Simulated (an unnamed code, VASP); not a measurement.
Two plane-wave programs on AgCl

The input INCAR:

```
SYSTEM = AgCl
PREC = Accurate
ENCUT = 500
EDIFF = 1E-6
ISMEAR = 0
SIGMA = 0.1
LREAL = .False.
LASPH = .True.
NELM = 120
ALGO = Normal
ISIF = 2
LWAVE = .False.
LCHARG = .True.
LELF = .True.
LVHAR = .True.
NBANDS = 16
GGA_COMPAT = .False.
```

The input KPOINTS:

```
regular mesh
0
Gamma
  6 6 6
  0 0 0
```

File POSCAR:

```
AgCl
1.0
    0.0000000000      2.7726630000      2.7726630000
    2.7726630000      0.0000000000      2.7726630000
    2.7726630000      2.7726630000      0.0000000000
Ag Cl
1 1
Direct
    0.0000000000      0.0000000000      0.0000000000
    0.5000000000      0.5000000000      0.5000000000
```

Input for the unnamed code:

```yaml
crystal:
  lattice:
    - [0.0, 2.772663, 2.772663]
    - [2.772663, 0.0, 2.772663]
    - [2.772663, 2.772663, 0.0]
  atoms:
    - { symbol: Ag, position: [0.0, 0.0, 0.0] }
    - { symbol: Cl, position: [0.5, 0.5, 0.5] }
basis:
  ecutwfc: 420
kpoints:
  mp_grid: { grid: [6, 6, 6] }
hamiltonian:
  xc: lda
  pseudopotentials: { kind: paw, paw: { folder: soft_1 } }
scf:
  occupations: { method: gaussian, width: 0.1 }
output:
  forces: true
  stress: true
  eigenvalues: true
```

Alike in both runs: task single point; functional LDA; k mesh 6 × 6 × 6; occupations gaussian, width 0.1 eV; no spin polarisation.

|  | VASP | unnamed code |
| --- | --- | --- |
| version | VASP 6.6.1 | unnamed code |
| potentials or method | VASP PAW LDA potentials, release 64 (Ag, Cl) | scalar-relativistic, plane waves, PAW |
| plane-wave cutoff (eV) | 500 | 420 |
| valence electrons in the cell | 18 | 26 |

The unnamed code gave:

```
gap on the k mesh at the Fermi level (eV) : 0.62
least direct gap on the mesh (eV)         : 2.92
pressure (GPa)                            : -5.5
```

Question: What did VASP give for the same quantities?

Answer: gap on the k mesh at the Fermi level (eV): 0.64; least direct gap on the mesh (eV): 2.95; pressure (GPa): -5.5.

The unnamed code warns that its potentials were made for another functional, while VASP's fit it. LDA's correlation is that of Perdew and Zunger in VASP and of Perdew and Wang (1992) in the unnamed code. VASP's potentials hold 18 valence electrons a cell and the unnamed code's 26, so a difference there can come from the potentials and not from the codes.

Time and hardware:

- unnamed code: 0.63 s of wall time on 2 threads of an Arm Neoverse V1, started by `dft run input.yaml --threads 2 --pin off --max-ram 5120MiB --backend cpu --events-out ev --progress --plain --runs-dir out`.

Each run was timed once on a shared host, so it is rough. A time includes anything else that the run computed. The unnamed code was a development build. These times show the scale of the cost.
